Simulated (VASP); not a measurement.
# Ag (P-1) in VASP: electric field gradients with PBE

Aim: the electric field gradients of Ag with PBE.

Program: VASP 6.6.1. These are calculated values, not measurements. Logs are shortened: lines on timing, memory, paths and dates and some standing lists are left out, and cuts for length are marked.

## (1) The cell of the first run

The typed cell holds 4 atoms: a = 2.886 Å, b = 2.874 Å, c = 10.000 Å, α = 89.79°, β = 89.43°, γ = 119.57°.

## (2) Electric field gradients, PBE (equal xy, yz and zx shear strains of +1 %)

The input, INCAR:

```
SYSTEM = Ag
  PREC = Accurate
  ENCUT = 400
  EDIFF = 1E-8
  ISMEAR = -1
  SIGMA = 0.08
  LREAL = .FALSE.
  LASPH = .TRUE.
  NELM = 120
  ALGO = Normal
  ISIF = 2
  LWAVE = .FALSE.
  LCHARG = .FALSE.
  GGA = PE
  LEFG = .TRUE.
  NBANDS = 30
  GGA_COMPAT = .FALSE.
```

The input, KPOINTS:

```
regular mesh
0
G
  14 14 4
  0 0 0
```

The input, POSCAR:

```
Ag
1.0
    2.8861989086      0.0144309945      0.0144309945
   -1.4306018464      2.4923060780      0.0052821106
    0.0500000000      0.0500000000     10.0000000000
Ag
4
Direct
    0.3333333333      0.6666666667      0.2500000000
    0.6666666667      0.3333333333      0.7500000000
    0.0000000000      0.0000000000      0.0000000000
    0.0000000000      0.0000000000      0.5000000000
```

Potentials or basis: VASP PAW PBE potentials, release 64 (Ag).

Run with:

```console
$ cat potpaw_PBE.64/Ag/POTCAR > POTCAR
$ mpirun -np 1 vasp_std > vasp.out
```

OUTCAR:

```text
SYSTEM = Ag
   PREC = Accurate
   ENCUT = 400
   EDIFF = 1E-8
   ISMEAR = -1
   LREAL = .FALSE.
   LASPH = .TRUE.
   NELM = 120
   ISIF = 2
   GGA = PE

 ion  position               nearest neighbor table
   1  0.333  0.667  0.250-   3 2.99   4 2.99   4 3.00   3 3.01   3 3.02   4 3.03
   2  0.667  0.333  0.750-   3 2.99   4 2.99   4 3.00   3 3.01   3 3.02   4 3.03
   3  0.000  0.000  0.000-   2 2.99   1 2.99   2 3.01   1 3.01   2 3.02   1 3.02
   4  0.000  0.000  0.500-   1 2.99   2 2.99   2 3.00   1 3.00   2 3.03   1 3.03

  LATTYP: Found a triclinic cell.
 ALAT       =     4.9991681250
 B/A-ratio  =     0.5748386815
 C/A-ratio  =     2.0003828131
 COS(alpha) =     0.0036852528
 COS(beta)  =     0.0100244988
 COS(gamma) =     0.8647750968

  Lattice vectors:

 A1 = (   0.0249952158,   4.9990431505,   0.0249952157)
 A2 = (  -1.4306018464,   2.4923060780,   0.0052821106)
 A3 = (   0.0500000000,   0.0500000000,  10.0000000000)

Analysis of symmetry for initial positions (statically):
=====================================================================
 Subroutine PRICEL returns:
 Original cell was already a primitive cell.

 Routine SETGRP: Setting up the symmetry group for a
 triclinic supercell.

 Subroutine GETGRP returns: Found  2 space group operations
 (whereof  2 operations were pure point group operations)
 out of a pool of  2 trial point group operations.

The static configuration has the point symmetry S_2 .

Analysis of symmetry for dynamics (positions and initial velocities):
=====================================================================
 Subroutine PRICEL returns:
 Original cell was already a primitive cell.

 Routine SETGRP: Setting up the symmetry group for a
 triclinic supercell.

 Subroutine GETGRP returns: Found  2 space group operations
 (whereof  2 operations were pure point group operations)
 out of a pool of  2 trial point group operations.

The dynamic configuration has the point symmetry S_2 .

 Subroutine INISYM returns: Found  2 space group operations
 (whereof  2 operations are pure point group operations),
 and found     1 'primitive' translations

----------------------------------------------------------------------------------------

                                     Primitive cell

  volume of cell :      72.1358

  direct lattice vectors                    reciprocal lattice vectors
     2.886198909  0.014430995  0.014430995     0.345498440  0.198324385 -0.002719114
    -1.430601846  2.492306078  0.005282111    -0.001990530  0.400096468 -0.001990530
     0.050000000  0.050000000 10.000000000    -0.000497537 -0.000497537  0.100004975

  length of vectors
     2.886271063  2.873715214 10.000249997     0.398383141  0.400106371  0.100007451

  position of ions in fractional coordinates (direct lattice)
     0.333333333  0.666666667  0.250000000
     0.666666667  0.333333333  0.750000000
     0.000000000  0.000000000  0.000000000
     0.000000000  0.000000000  0.500000000

  ion indices of the primitive-cell ions
   primitive index   ion index
                 1           1
                 2           2
                 3           3
                 4           4

----------------------------------------------------------------------------------------

 KPOINTS: regular mesh

Automatic generation of k-mesh.
 Grid dimensions read from file:
 generate k-points for:   14   14    4

 Generating k-lattice:

  Cartesian coordinates                     Fractional coordinates (reciprocal lattice)
     0.024678460  0.014166027 -0.000194222     0.071428571 -0.000000000  0.000000000
    -0.000142181  0.028578319 -0.000142181     0.000000000  0.071428571  0.000000000
[... 42 lines left out ...]
   total plane-waves  NPLWV =  28000
   dimension x,y,z NGX =    20 NGY =   20 NGZ =   70
   dimension x,y,z NGXF=    40 NGYF=   40 NGZF=  140
   ions per type =               4
   NGX,Y,Z   is equivalent  to a cutoff of  11.52, 11.57, 11.64 a.u.
   NGXF,Y,Z  is equivalent  to a cutoff of  23.04, 23.14, 23.27 a.u.
 SYSTEM =  Ag
   PREC   = accura    normal or accurate (medium, high low for compatibility)
   ISTART =      0    job   : 0-new  1-cont  2-samecut
   ICHARG =      2    charge: 1-file 2-atom 10-const
   ISPIN  =      1    spin polarized calculation?
   LNONCOLLINEAR =      F non collinear calculations
   LSORBIT =      F    spin-orbit coupling
   LASPH  =      T    aspherical Exc in radial PAW
   ENCUT  =  400.0 eV  29.40 Ry    5.42 a.u.   4.71  4.69 16.31*2*pi/ulx,y,z
   NELM   =    120;   NELMIN=  2; NELMDL= -5     # of ELM steps
   EDIFF  = 0.1E-07   stopping-criterion for ELM
   LREAL  =      F    real-space projection
   EDIFFG = 0.1E-06   stopping-criterion for IOM
   NSW    =      0    number of steps for IOM
   IBRION =     -1    ionic relax: 0-MD 1-quasi-New 2-CG
   NFREE  =      0    steps in history (QN), initial steepest desc. (CG)
   ISIF   =      2    stress and relaxation
   ISYM   =      2    0-nonsym 1-usesym 2-fastsym
   POTIM  = 0.5000    time-step for ionic-motion
   TEBEG  =    0.0;   TEEND  =   0.0 temperature during run
   PSTRESS=    0.0 pullay stress
   NELECT =      44.0000    total number of electrons
   NUPDOWN=      -1.0000    fix difference up-down
   EMIN   =  10.00;   EMAX   =-10.00  energy-range for DOS
   EFERMI =   0.00;   METHOD = LEGACY
   ISMEAR =    -1;   SIGMA  =   0.08  broadening in eV -4-tet -1-fermi 0-gaus
   EFERMI_NEDOS =   21; number of points for ismear=-14 and -15
   IALGO  =     38    algorithm
   IMIX   =      4    mixing-type and parameters
     AMIX     =   0.40;   BMIX     =  1.00
     AMIX_MAG =   1.60;   BMIX_MAG =  1.00
  volume/ion in A,a.u.               =      18.03       121.70
  Fermi-wavevector in a.u.,A,eV,Ry     =   1.388382  2.623661 26.226635  1.927603
  Thomas-Fermi vector in A             =   2.512513
   LORBIT       =      0    0 simple, 1 ext, 2 COOP (PROOUT), +10 PAW based schemes
   GGA     = PE    functional components
   LHFCALC =     F    Hartree Fock is set to
   AEXX    =    0.0000 exact exchange contribution
   IVDW    =     0    specifies the selected vdW correction
   LEPSILON=     F    determine dielectric tensor
   LRPA    =     F    only Hartree local field effects (RPA)
 non-spin polarized calculation
  energy-cutoff  :      400.00
  volume of cell :       72.14
 maximum number of plane-waves:      1329
   NGX =  9   NGY =  9   NGZ = 33

 number of electron      43.9999985 magnetization

 Free energy of the ion-electron system (eV)
  ---------------------------------------------------
  ext. energy  EPLUGINS =         0.00000000
  ---------------------------------------------------
  free energy    TOTEN  =       -10.82279070 eV

  energy without entropy =      -10.79553928  energy(sigma->0) =      -10.80916499

 E-fermi :   7.6591     XC(G=0): -11.8742

 val. band max:        7.6548909730   @ k =   0.2143   0.5000   0.5000
 cond. band min:       7.6599207713   @ k =   0.5000   0.3571   0.5000
 fundamental gap:      0.0050297983
 Fermi energy:         7.6591443054

 k-point     1 :       0.0000    0.0000    0.0000
  band No.  band energies     occupation
      1       0.3084      2.00000
      2       1.4649      2.00000
      3       1.4677      2.00000
      4       1.5492      2.00000
      5       2.8355      2.00000
      6       3.0336      2.00000
[... 781 lines left out ...]
     29      21.2250      0.00000
     30      21.3184      0.00000

 [... further k-points ...]

------------------------ aborting loop because EDIFF is reached ----------------------------------------

  FORCE on cell =-STRESS in cart. coord.  units (eV):
  Direction    XX          YY          ZZ          XY          YZ          ZX
  --------------------------------------------------------------------------------------
  -------------------------------------------------------------------------------------
  Total        0.3793015      0.3800362     -1.8339269     -0.1322569     -0.0721400     -0.0720716
  in kB        8.4245062      8.4408236    -40.7325797     -2.9375018     -1.6022704     -1.6007509
  external PRESSURE =      -7.9557500 kB  Pullay stress =       0.0000000 kB

 VOLUME and BASIS-vectors are now :
 -----------------------------------------------------------------------------
  energy-cutoff  :      400.00
  volume of cell :       72.14
      direct lattice vectors                 reciprocal lattice vectors
     2.886198909  0.014430995  0.014430995     0.345498440  0.198324385 -0.002719114
    -1.430601846  2.492306078  0.005282111    -0.001990530  0.400096468 -0.001990530
     0.050000000  0.050000000 10.000000000    -0.000497537 -0.000497537  0.100004975

 POSITION                                       TOTAL-FORCE (eV/Angst)
 -----------------------------------------------------------------------------------
      0.02083      1.67885      2.50833         0.004708      0.000246     -0.000464
      1.48477      0.87789      7.51138        -0.004708     -0.000246      0.000464
      0.00000      0.00000      0.00000         0.000000      0.000000      0.000000
      0.02500      0.02500      5.00000        -0.000000     -0.000000     -0.000000
 -----------------------------------------------------------------------------------
    total drift:                                0.000000     -0.000000      0.000000

  FREE ENERGIE OF THE ION-ELECTRON SYSTEM (eV)
  ---------------------------------------------------
  free  energy   TOTEN  =       -10.8227907045 eV

  energy  without entropy=      -10.7955392818  energy(sigma->0) =      -10.80916499

 Electric field gradients (V/A^2)
---------------------------------------------------------------------
 ion       V_xx      V_yy      V_zz      V_xy      V_xz      V_yz
---------------------------------------------------------------------
   1      -5.287    -5.185    10.472     0.146     0.573     0.576
   2      -5.287    -5.185    10.472     0.146     0.573     0.576
   3      -5.083    -4.372     9.455    -0.042     0.569     0.597
   4      -4.497    -5.003     9.500     0.567     0.610     0.587
---------------------------------------------------------------------

 Electric field gradients after diagonalization (V/A^2)
 (convention: |V_zz| > |V_xx| > |V_yy|)
----------------------------------------------------------------------
 ion       V_xx      V_yy      V_zz     asymmetry (V_yy - V_xx)/ V_zz
----------------------------------------------------------------------
   1      -5.392    -5.123    10.514       0.026
   2      -5.392    -5.123    10.514       0.026
   3      -5.111    -4.392     9.503       0.076
   4      -5.373    -4.180     9.553       0.125
----------------------------------------------------------------------

           NMR quadrupolar parameters

 Cq : quadrupolar parameter    Cq=e*Q*V_zz/h
 eta: asymmetry parameters     (V_yy - V_xx)/ V_zz
 Q  : nuclear electric quadrupole moment in mb (millibarn)
----------------------------------------------------------------------
 ion       Cq(MHz)       eta       Q (mb)
----------------------------------------------------------------------
   1       0.025       0.026       1.000
   2       0.025       0.026       1.000
   3       0.023       0.076       1.000
   4       0.023       0.125       1.000
----------------------------------------------------------------------
```

Run time: 7.8 min. Hardware: 1 thread of Intel Xeon Platinum 8488C (Sapphire Rapids), shared host; peak memory 0.49 GiB.

What came out:

```yaml
Free_energy: -10.8228 eV
Pressure: -0.8 GPa
Largest_force: 0.005 eV/Å
Band_gap_on_the_k_mesh: zero (bands 22 and 23 overlap by 6.14 eV)
Largest_electric_field_gradient_by_atom: Ag +10.5, +9.5, +9.6 (each value once) V/Å²
```

Forces on the atoms (eV/Å):
```
Ag   0.005  0.000  0.000
Ag  -0.005  0.000  0.000
Ag   0.000  0.000  0.000
Ag   0.000  0.000  0.000
```

Stress tensor (GPa, compression positive):
```
 0.84 -0.29 -0.16
-0.29  0.84 -0.16
-0.16 -0.16 -4.07
```

Levels at points of the mesh, in eV from the Fermi level:
```
           k point  band 20  band 21  band 22  band 23  band 24  band 25
(0.00, 0.00, 0.00)    -3.34    -3.33    -3.03    -3.01    -0.62     2.57
(0.50, 0.00, 0.00)    -2.73     0.03     0.85     1.11     1.63     4.06
(0.00, 0.50, 0.00)    -2.72     0.08     0.90     1.16     1.69     4.16
(0.50, 0.50, 0.00)    -2.71     0.12     0.94     1.21     1.74     4.28
(0.00, 0.00, 0.50)    -3.15    -3.12    -3.11    -2.55    -2.55     5.26
(0.50, 0.00, 0.50)    -2.74     0.37     0.43     1.43     1.52     4.37
(0.00, 0.50, 0.50)    -2.73     0.42     0.47     1.49     1.56     4.47
(0.50, 0.50, 0.50)    -2.72     0.48     0.49     1.57     1.59     4.60
```

Electric field gradients, principal values (V/Å²):
| atom | least | middle | greatest (by size) |
| --- | --- | --- | --- |
| 1 Ag | -5.123 | -5.392 | 10.514 |
| 2 Ag | -5.123 | -5.392 | 10.514 |
| 3 Ag | -4.392 | -5.111 | 9.503 |
| 4 Ag | -4.180 | -5.373 | 9.553 |

Caveat: the cell differs from its parent crystal (equal xy, yz and zx shear strains of +1 %); without QUAD_EFG the Cq values of the log hold for a quadrupole moment of 1 mb, not for the nuclei.
